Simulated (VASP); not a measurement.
SnC4: single point with PBE

The system is SnC4.

```xyz
5
Lattice="0.0000 3.0958 3.0958 3.0958 0.0000 3.0958 3.0958 3.0958 0.0000" Properties=species:S:1:pos:R:3 pbc="T T T"
Sn    3.0958    3.0958    3.0958
C     5.6382    5.6382    5.6382
C     3.6493    3.6493    5.6382
C     3.6493    5.6382    3.6493
C     5.6382    3.6493    3.6493
```

The cell was generated, and may not be a known phase.

```yaml
Program: VASP 6.6.1
Task: single point
Functional: PBE
Potentials_or_basis: VASP PAW PBE potentials, release 64 (Sn_d, C)
Cutoff: 600 eV
k_mesh: 4 × 4 × 4
Occupations: gaussian, width 0.2 eV
Spin: no spin polarisation
Dipole_correction: no
Further_INCAR_settings: ALGO = Normal; EDIFF = 1e-06; NBANDS = 23
```

```yaml
Pressure: -0.2 GPa
Largest_force: 0.193 eV/Å
Band_gap_on_the_k_mesh: zero (bands 15 and 16 overlap by 0.80 eV)
```

Forces on the atoms (eV/Å):
```
Sn   0.000  0.000  0.000
C   -0.112 -0.112 -0.112
C    0.112  0.112 -0.112
C    0.112 -0.112  0.112
C   -0.112  0.112  0.112
```

Levels at points of the mesh, in eV from the Fermi level:
| k point | band 12 | band 13 | band 14 | band 15 | band 16 | band 17 | band 18 | band 19 |
| --- | --- | --- | --- | --- | --- | --- | --- | --- |
| (0.00, 0.00, 0.00) | -1.83 | -1.83 | -1.71 | -1.71 | 0.26 | 3.49 | 3.49 | 3.49 |
| (0.50, 0.00, 0.00) | -3.34 | -2.89 | -0.96 | -0.32 | -0.32 | 4.68 | 5.50 | 5.50 |
| (0.50, 0.50, 0.00) | -2.13 | -0.87 | -0.03 | -0.03 | 2.16 | 3.00 | 3.24 | 3.24 |

Wall time 18 s on 1 thread of Intel(R) Xeon(R) Processor (Emerald Rapids), with other jobs on the host, peak memory 0.21 GiB.

Caveat: the k points lie up to 0.44 Å⁻¹ apart, too coarse for converged energies and pressures of a metal; semilocal functionals underestimate gaps, and a narrow one can read as zero; spin-orbit coupling is left out, which moves the levels of the heavy elements.
